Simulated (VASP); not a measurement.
# Pt (Im-3m) in VASP: single point with PBE+D3(BJ)

Aim: the single point of Pt with PBE+D3(BJ).

Everything below comes from runs of VASP 6.6.1. Logs are shortened: lines on timing, memory, paths and dates and some standing lists are left out, and cuts for length are marked.

**1. The cell of the first run**

Symmetry: Im-3m, No. 229, cubic system. The conventional cell has a = 3.114 Å, b = 3.114 Å, c = 3.114 Å, α = 90.00°, β = 90.00°, γ = 90.00°. Pt (site symmetry m-3m) has 14 Pt at 2.70 to 3.11 Å within 3.6 Å.

This isn't the form of Pt at room conditions, which is fcc.

**2. Single point, PBE+D3(BJ)**

Input file INCAR:

```
SYSTEM = Pt
ALGO = Normal
EDIFF = 1E-6
ENCUT = 500
GGA = PE
GGA_COMPAT = .FALSE.
ISIF = 2
ISMEAR = 0
IVDW = 12
LASPH = .TRUE.
LCHARG = .FALSE.
LREAL = .FALSE.
LWAVE = .FALSE.
NBANDS = 11
NELM = 120
PREC = Accurate
SIGMA = 0.1
```

Input file KPOINTS:

```
k-points
0
G
  8 8 8
  0 0 0
```

Input file POSCAR:

```
Pt
1.0
   -1.5570610896      1.5570610896      1.5570610896
    1.5570610896     -1.5570610896      1.5570610896
    1.5570610896      1.5570610896     -1.5570610896
Pt
1
Direct
    0.0000000000      0.0000000000      0.0000000000
```

Potentials or basis: VASP PAW PBE potentials, release 64 (Pt).

On the command line:

```
$ cat potpaw_PBE.64/Pt/POTCAR > POTCAR
$ mpirun -np 1 vasp_std > vasp.out
```

OUTCAR:

```text
SYSTEM = Pt
   EDIFF = 1E-6
   ENCUT = 500
   GGA = PE
   ISIF = 2
   ISMEAR = 0
   IVDW = 12
   LASPH = .TRUE.
   LREAL = .FALSE.
   NELM = 120
   PREC = Accurate
 IVDW          = 12

 ion  position               nearest neighbor table
   1  0.000  0.000  0.000-

  LATTYP: Found a body centered cubic cell.
 ALAT       =     3.1141221792

  Lattice vectors:

 A1 = (  -1.5570610896,   1.5570610896,   1.5570610896)
 A2 = (   1.5570610896,  -1.5570610896,   1.5570610896)
 A3 = (   1.5570610896,   1.5570610896,  -1.5570610896)

Analysis of symmetry for initial positions (statically):
=====================================================================
 Subroutine PRICEL returns:
 Original cell was already a primitive cell.

 Routine SETGRP: Setting up the symmetry group for a
 body centered cubic supercell.

 Subroutine GETGRP returns: Found 48 space group operations
 (whereof 48 operations were pure point group operations)
 out of a pool of 48 trial point group operations.

The static configuration has the point symmetry O_h .

Analysis of symmetry for dynamics (positions and initial velocities):
=====================================================================
 Subroutine PRICEL returns:
 Original cell was already a primitive cell.

 Routine SETGRP: Setting up the symmetry group for a
 body centered cubic supercell.

 Subroutine GETGRP returns: Found 48 space group operations
 (whereof 48 operations were pure point group operations)
 out of a pool of 48 trial point group operations.

The dynamic configuration has the point symmetry O_h .

 Subroutine INISYM returns: Found 48 space group operations
 (whereof 48 operations are pure point group operations),
 and found     1 'primitive' translations

----------------------------------------------------------------------------------------

                                     Primitive cell

  volume of cell :      15.1000

  direct lattice vectors                    reciprocal lattice vectors
    -1.557061090  1.557061090  1.557061090     0.000000000  0.321117780  0.321117780
     1.557061090 -1.557061090  1.557061090     0.321117780  0.000000000  0.321117780
     1.557061090  1.557061090 -1.557061090     0.321117780  0.321117780  0.000000000

  length of vectors
     2.696908918  2.696908918  2.696908918     0.454129119  0.454129119  0.454129119

  position of ions in fractional coordinates (direct lattice)
     0.000000000  0.000000000  0.000000000

  ion indices of the primitive-cell ions
   primitive index   ion index
                 1           1

----------------------------------------------------------------------------------------

 KPOINTS: k-points

Automatic generation of k-mesh.
 Grid dimensions read from file:
 generate k-points for:    8    8    8

 Generating k-lattice:

  Cartesian coordinates                     Fractional coordinates (reciprocal lattice)
     0.000000000  0.040139722  0.040139722     0.125000000  0.000000000  0.000000000
     0.040139722  0.000000000  0.040139722     0.000000000  0.125000000  0.000000000
     0.040139722  0.040139722  0.000000000     0.000000000  0.000000000  0.125000000

  Length of vectors
     0.056766140  0.056766140  0.056766140

  Shift w.r.t. Gamma in fractional coordinates (k-lattice)
     0.000000000  0.000000000  0.000000000

 Subroutine IBZKPT returns following result:
 ===========================================

 Found     29 irreducible k-points:

 Following reciprocal coordinates:
            Coordinates               Weight
  0.000000  0.000000  0.000000      1.000000
  0.125000  0.000000  0.000000     12.000000
  0.250000  0.000000  0.000000     12.000000
  0.375000  0.000000  0.000000     12.000000
  0.500000  0.000000  0.000000      6.000000
  0.125000  0.125000  0.000000     24.000000
[... 16 lines left out ...]
 -0.250000  0.250000  0.250000      6.000000
 -0.375000  0.375000  0.250000     24.000000
 [... further k-points ...]
   k-points           NKPTS =     29   k-points in BZ     NKDIM =     29   number of bands    NBANDS=     11
   number of dos      NEDOS =    301   number of ions     NIONS =      1
   total plane-waves  NPLWV =   8000
   dimension x,y,z NGX =    20 NGY =   20 NGZ =   20
   dimension x,y,z NGXF=    40 NGYF=   40 NGZF=   40
   ions per type =               1
   NGX,Y,Z   is equivalent  to a cutoff of  12.33, 12.33, 12.33 a.u.
   NGXF,Y,Z  is equivalent  to a cutoff of  24.66, 24.66, 24.66 a.u.
 SYSTEM =  Pt
   PREC   = accura    normal or accurate (medium, high low for compatibility)
   ISTART =      0    job   : 0-new  1-cont  2-samecut
   ICHARG =      2    charge: 1-file 2-atom 10-const
   ISPIN  =      1    spin polarized calculation?
   LNONCOLLINEAR =      F non collinear calculations
   LSORBIT =      F    spin-orbit coupling
   LASPH  =      T    aspherical Exc in radial PAW
   ENCUT  =  500.0 eV  36.75 Ry    6.06 a.u.   4.92  4.92  4.92*2*pi/ulx,y,z
   NELM   =    120;   NELMIN=  2; NELMDL= -5     # of ELM steps
   EDIFF  = 0.1E-05   stopping-criterion for ELM
   LREAL  =      F    real-space projection
   EDIFFG = 0.1E-04   stopping-criterion for IOM
   NSW    =      0    number of steps for IOM
   IBRION =     -1    ionic relax: 0-MD 1-quasi-New 2-CG
   NFREE  =      0    steps in history (QN), initial steepest desc. (CG)
   ISIF   =      2    stress and relaxation
   ISYM   =      2    0-nonsym 1-usesym 2-fastsym
   POTIM  = 0.5000    time-step for ionic-motion
   TEBEG  =    0.0;   TEEND  =   0.0 temperature during run
   PSTRESS=    0.0 pullay stress
   NELECT =      10.0000    total number of electrons
   NUPDOWN=      -1.0000    fix difference up-down
   EMIN   =  10.00;   EMAX   =-10.00  energy-range for DOS
   EFERMI =   0.00;   METHOD = LEGACY
   ISMEAR =     0;   SIGMA  =   0.10  broadening in eV -4-tet -1-fermi 0-gaus
   EFERMI_NEDOS =   21; number of points for ismear=-14 and -15
   IALGO  =     38    algorithm
   IMIX   =      4    mixing-type and parameters
     AMIX     =   0.40;   BMIX     =  1.00
     AMIX_MAG =   1.60;   BMIX_MAG =  1.00
  volume/ion in A,a.u.               =      15.10       101.90
  Fermi-wavevector in a.u.,A,eV,Ry     =   1.426973  2.696589 27.704901  2.036253
  Thomas-Fermi vector in A             =   2.547193
   LORBIT       =      0    0 simple, 1 ext, 2 COOP (PROOUT), +10 PAW based schemes
   GGA     = PE    functional components
   LHFCALC =     F    Hartree Fock is set to
   AEXX    =    0.0000 exact exchange contribution
   IVDW    =    12    specifies the selected vdW correction
   LEPSILON=     F    determine dielectric tensor
   LRPA    =     F    only Hartree local field effects (RPA)
 non-spin polarized calculation
 Gauss-broadening in eV      SIGMA  =   0.10
  energy-cutoff  :      500.00
  volume of cell :       15.10
 maximum number of plane-waves:       392
   NGX =  9   NGY =  9   NGZ =  9

 number of electron      10.0000000 magnetization

 number of electron       9.9999998 magnetization

 Free energy of the ion-electron system (eV)
  ---------------------------------------------------
  ext. energy  EPLUGINS =         0.00000000
  ---------------------------------------------------
  free energy    TOTEN  =        -5.90783734 eV

  energy without entropy =       -5.89197401  energy(sigma->0) =       -5.89990567

 E-fermi :  11.0941     XC(G=0): -13.4718

 val. band max:       11.0859215778   @ k =  -0.3750   0.3750   0.1250
 cond. band min:      11.1061950182   @ k =   0.2500   0.1250   0.0000
 fundamental gap:      0.0202734404
 Fermi energy:        11.0940820661

 k-point     1 :       0.0000    0.0000    0.0000
  band No.  band energies     occupation
      1       1.0522      2.00000
      2       7.3134      2.00000
      3       7.3134      2.00000
      4       7.3134      2.00000
      5       9.9641      2.00000
      6       9.9641      2.00000
      7      28.1002      0.00000
      8      28.1002      0.00000
      9      28.1002      0.00000
     10      38.7123      0.00000
     11      38.7123      0.00000

 k-point     2 :       0.1250    0.0000    0.0000
  band No.  band energies     occupation
      1       1.6992      2.00000
      2       7.0579      2.00000
      3       7.2979      2.00000
      4       7.8494      2.00000
      5       9.6757      2.00000
      6       9.9848      2.00000
      7      28.3029      0.00000
      8      28.4913      0.00000
      9      29.0761      0.00000
     10      34.8279      0.00000
     11      35.2328      0.00000

 k-point     3 :       0.2500    0.0000    0.0000
  band No.  band energies     occupation
      1       3.2321      2.00000
      2       6.4905      2.00000
      3       7.3431      2.00000
      4       9.3226      2.00000
      5       9.5053      2.00000
      6      10.0771      2.00000
      7      25.9471      0.00000
      8      27.1689      0.00000
      9      31.6802      0.00000
     10      33.3678      0.00000
     11      34.1423      0.00000

 k-point     4 :       0.3750    0.0000    0.0000
  band No.  band energies     occupation
      1       4.0374      2.00000
      2       5.9797      2.00000
      3       8.8676      2.00000
      4       9.8592      2.00000
      5      10.2358      2.00000
      6      11.2019      0.12716
      7      20.8313      0.00000
      8      25.1286      0.00000
      9      29.1212      0.00000
     10      34.9681      0.00000
     11      35.4133      0.00000
[... 239 lines left out ...]
 k-point    22 :       0.2500    0.2500    0.2500
  band No.  band energies     occupation
      1       6.4532      2.00000
      2       6.4532      2.00000
      3       6.4532      2.00000
      4      10.3990      2.00000
      5      10.3990      2.00000
      6      16.0111      0.00000
      7      20.7285      0.00000
      8      20.7285      0.00000
      9      20.7285      0.00000
     10      39.3268      0.00000
     11      39.3268      0.00000

 k-point    23 :      -0.2500    0.2500    0.2500
  band No.  band energies     occupation
      1       5.0494      2.00000
      2       6.8399      2.00000
      3       8.0784      2.00000
      4       8.0784      2.00000
      5       9.2204      2.00000
      6      11.0777      1.18299
      7      25.8687      0.00000
      8      28.0380      0.00000
      9      28.0380      0.00000
     10      29.1857      0.00000
     11      37.5027      0.00000

 k-point    24 :      -0.3750    0.3750    0.2500
  band No.  band energies     occupation
      1       5.5165      2.00000
      2       6.0940      2.00000
      3       8.0878      2.00000
      4       8.7863      2.00000
      5      10.8318      1.99979
      6      12.7871      0.00000
      7      22.1833      0.00000
      8      25.0248      0.00000
      9      27.2772      0.00000
     10      30.3504      0.00000
     11      37.1595      0.00000

 [... further k-points ...]

------------------------ aborting loop because EDIFF is reached ----------------------------------------

 Edisp (eV)   -0.77733

 E8    (eV) :    -0.3562

  FORCE on cell =-STRESS in cart. coord.  units (eV):
  Direction    XX          YY          ZZ          XY          YZ          ZX
  --------------------------------------------------------------------------------------
  -------------------------------------------------------------------------------------
  Total       0.49545     0.49545     0.49545     0.00000     0.00000    -0.00000
  in kB      52.56983    52.56983    52.56983     0.00000     0.00000    -0.00000
  external pressure =       52.57 kB  Pullay stress =        0.00 kB

 VOLUME and BASIS-vectors are now :
 -----------------------------------------------------------------------------
  energy-cutoff  :      500.00
  volume of cell :       15.10
      direct lattice vectors                 reciprocal lattice vectors
    -1.557061090  1.557061090  1.557061090     0.000000000  0.321117780  0.321117780
     1.557061090 -1.557061090  1.557061090     0.321117780  0.000000000  0.321117780
     1.557061090  1.557061090 -1.557061090     0.321117780  0.321117780  0.000000000

 POSITION                                       TOTAL-FORCE (eV/Angst)
 -----------------------------------------------------------------------------------
      0.00000      0.00000      0.00000         0.000000     -0.000000     -0.000000
 -----------------------------------------------------------------------------------
    total drift:                                0.000000     -0.000000      0.000000

  FREE ENERGIE OF THE ION-ELECTRON SYSTEM (eV)
  ---------------------------------------------------
  free  energy   TOTEN  =        -6.6851652418 eV

  energy  without entropy=       -6.6693019177  energy(sigma->0) =       -6.67723358
```

Wall time 6.5 s (1 thread of Intel Xeon (Emerald Rapids), shared host); peak memory 0.13 GiB.

Results:

```yaml
Free_energy: -6.6852 eV
Pressure: 5.3 GPa
Band_gap_on_the_k_mesh: zero (bands 5 and 6 overlap by 2.15 eV)
Dispersion_energy_per_atom: -0.777 eV
```

Levels at points of the mesh, in eV from the Fermi level:
```tsv
k point	band 3	band 4	band 5	band 6	band 7	band 8
(0.00, 0.00, 0.00)	-3.78	-3.78	-1.13	-1.13	17.01	17.01
(0.50, 0.00, 0.00)	-1.31	-0.77	0.05	1.10	6.64	13.19
(0.50, 0.50, 0.50)	0.53	0.53	0.53	7.71	7.71	7.71
```

Caveat: the cell stands under pressure; spin-orbit coupling is left out, which moves the levels of the heavy elements.

The gap in the log of VASP goes by the Fermi energy; the results here count the filled bands.